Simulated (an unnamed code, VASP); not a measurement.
Two plane-wave programs on Tl

The input INCAR:

```
  ALGO = Normal
  EDIFF = 1E-6
  ENCUT = 520
  GGA = CA
  ISIF = 2
  ISMEAR = 1
  LASPH = True
  LCHARG = True
  LELF = True
  LREAL = False
  LVHAR = True
  LWAVE = False
  NBANDS = 20
  NELM = 60
  PREC = Accurate
  SIGMA = 0.2
```

File KPOINTS:

```
k-points
0
Gamma
  11 11 6
```

Contents of POSCAR:

```
Tl
1.0
    3.4014029632      0.0000000000      0.0000000000
   -1.7007014816      2.9457013746      0.0000000000
    0.0000000000      0.0000000000      5.4430041633
Tl
2
Direct
    0.3333333333      0.6666666667      0.2500000000
    0.6666666667      0.3333333333      0.7500000000
```

Input for the unnamed code:

```yaml
crystal:
  lattice:
    - [3.4014029632, 0.0, 0.0]
    - [-1.7007014816, 2.9457013746, 0.0]
    - [0.0, 0.0, 5.4430041633]
  atoms:
    - { symbol: Tl, position: [0.3333333333, 0.6666666667, 0.25] }
    - { symbol: Tl, position: [0.6666666667, 0.3333333333, 0.75] }
hamiltonian:
  xc: lda
  pseudopotentials:
    kind: paw
    paw:
      Tl: "pseudopotentials/Tl.paw"
basis:
  ecutwfc: 420
  fft_grid_basis: typed
kpoints:
  mp_grid: { grid: [11, 11, 6], shift: [0, 0, 0] }
magnetization:
  spin_polarized: false
scf:
  occupations: { method: methfessel_paxton, width: 0.2 }
  lower_state_search: "off"
output:
  stress: true
```

Alike in both runs: task single point; functional LDA; k mesh 11 × 11 × 6; occupations methfessel-paxton of order 1, width 0.2 eV; no spin polarisation.

|  | VASP | unnamed code |
| --- | --- | --- |
| version | VASP 6.6.1 | unnamed code |
| potentials or method | VASP PAW LDA potentials, release 64 (Tl_d), cutoff 520 eV | plane waves (420 eV) with PAW, scalar-relativistic |
| valence electrons in the cell | 26 | 26 |

```csv
,VASP,unnamed code,unnamed code less VASP
pressure (GPa),0.1,0.0,-0.09
"traceless stress, the component that is largest in VASP (GPa)",0.20,0.16,-0.044
```

LDA's correlation is that of Perdew and Zunger in VASP and of Perdew and Wang (1992) in the unnamed code.

Neither program's run includes spin-orbit coupling.

Run times:

|  | unnamed code | VASP |
| --- | --- | --- |
| wall time | 1.4 s | not given |
| run on | 2 threads | 1 core |
| processor | Arm Neoverse V1 | AMD EPYC 9R45 (Zen 5) |
| launch command | `dft run input.yaml --threads 2 --pin off --max-ram 5120MiB --backend cpu --events-out ev --progress --plain --runs-dir out` | `mpirun -np 1 vasp_std > vasp.out` |

Each run was timed once on a host shared with other jobs, which can slow it. A time includes anything else that the run computed. The unnamed code was a development build. These times show the scale of the cost.
